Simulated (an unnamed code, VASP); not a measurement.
**AgCl: VASP beside the unnamed code**

The input POSCAR:

```
AgCl
1.0
    0.0000000000      2.7731838126      2.7731838126
    2.7731838126      0.0000000000      2.7731838126
    2.7731838126      2.7731838126      0.0000000000
Ag Cl
1 1
Direct
    0.0000000000      0.0000000000      0.0000000000
    0.5000000000      0.5000000000      0.5000000000
```

Contents of INCAR.step1:

```
ALGO = Normal
EDIFF = 1E-5
ENCUT = 550
GGA = PE
GGA_COMPAT = False
ISMEAR = 0
LASPH = True
LCHARG = False
LREAL = False
LWAVE = True
NBANDS = 16
NELM = 120
PREC = Accurate
SIGMA = 0.01
```

INCAR.step2

```
ALGO = Normal
EDIFF = 1E-6
ENCUT = 550
GGA_COMPAT = False
ISIF = 2
ISMEAR = 0
ISTART = 1
LASPH = True
LCHARG = False
LMIXTAU = True
LREAL = False
LWAVE = False
METAGGA = R2SCAN
NBANDS = 16
NELM = 120
PREC = Accurate
SIGMA = 0.01
```

KPOINTS

```
k-points
0
Gamma
  8 8 8
```

Input for the unnamed code:

```yaml
crystal:
  lattice:
    - [0.0, 2.7731838126, 2.7731838126]
    - [2.7731838126, 0.0, 2.7731838126]
    - [2.7731838126, 2.7731838126, 0.0]
  atoms:
    - { symbol: Ag, position: [0.0, 0.0, 0.0] }
    - { symbol: Cl, position: [0.5, 0.5, 0.5] }
kpoints:
  mp_grid: { grid: [8, 8, 8] }
hamiltonian:
  xc: r2scan
scf:
  occupations: { method: fixed }
output:
  optics:
    e_range: [2, 30]
    de: 0.2
    sigma: 0.4
    scissors: 0.6
    scheme: fermi_dirac
    bands: auto
    kdotp_interpolation: "off"
```

Alike in both runs: task single point; functional r2SCAN; k mesh 8 × 8 × 8; no spin polarisation.

|  | VASP | unnamed code |
| --- | --- | --- |
| version | VASP 6.6.1 | unnamed code |
| potentials or method | VASP PAW PBE potentials, release 64 (Ag, Cl) | plane waves, PAW |
| plane-wave cutoff (eV) | 550 | 500 |
| occupations | gaussian, width 0.01 eV | fixed |
| valence electrons in the cell | 18 | 26 |

The unnamed code gave:

- gap on the k mesh at the Fermi level (eV): 1.48

Task: Which values does VASP return?

Result: gap on the k mesh at the Fermi level (eV): 1.42.

VASP's potentials were made for PBE, not for r2SCAN. VASP's potentials hold 18 valence electrons a cell and the unnamed code's 26, so a difference there can come from the potentials and not from the codes.

Cost of the runs:

- unnamed code: 3.9 s of wall time on 4 threads of an Arm Neoverse V2, started by `dft run input.yaml --threads 4 --pin off --max-ram 3686MiB --backend cpu --events-out ev --progress --plain --runs-dir out`.

Each time is that of a single run on a host shared with other jobs, which can slow it. A time includes anything else that the run computed. The unnamed code was a development build. These times show the scale of the cost.
